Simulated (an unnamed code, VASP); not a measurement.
# Two plane-wave programs on LiPdCl3

```
CELL_PARAMETERS angstrom
4.89947 0.00000 0.00000
0.00000 4.89947 0.00000
0.00000 0.00000 4.89947
ATOMIC_POSITIONS crystal
Li 0.50000 0.50000 0.50000
Pd 0.00000 0.00000 0.00000
Cl 0.50000 0.00000 0.00000
Cl 0.00000 0.50000 0.00000
Cl 0.00000 0.00000 0.50000
```

Alike in both runs: functional PBE; k mesh 8 × 8 × 8; occupations gaussian, width 0.1 eV; collinear spin.

The unnamed code relaxed the structure, and its values are those at the end. VASP's run is a single point on that final structure, the one shown.

|  | VASP | unnamed code |
| --- | --- | --- |
| version | VASP 6.6.1 | unnamed code |
| potentials or method | VASP PAW PBE potentials, release 64 (Li_sv, Pd, Cl) | scalar-relativistic, plane waves, PAW |
| plane-wave cutoff (eV) | 520 | 420 |
| valence electrons in the cell | 34 | 42 |

```csv
,VASP,unnamed code,unnamed code less VASP
gap on the k mesh at the Fermi level (eV),none,none,-
net moment per atom (μB),0.00,0.00,0.000
```

A gap of «none» marks a metal or a gap that the smearing closes. With one functional, cell and mesh, what is left measures potentials, basis and numerics. VASP's potentials hold 34 valence electrons a cell and the unnamed code's 42, so a difference there can come from the potentials and not from the codes. The unnamed code's warnings: seeded moment not kept.

Noted on VASP's run: the cutoff is under 1.25 times that of the potentials, so the pressure is a little rough.

How long it took:

- unnamed code: 80 s of wall time on 1 thread of an AMD EPYC 7R43 (Zen 3), started by `dft run input.yaml --threads 1 --pin off --max-ram 2048MiB --backend cpu --events-out ev --progress --plain --runs-dir out`.

Each run was timed once on a shared host, so it is rough. The unnamed code's time covers its whole relaxation, of 4 steps. The unnamed code was a development build. These times show the scale of the cost.
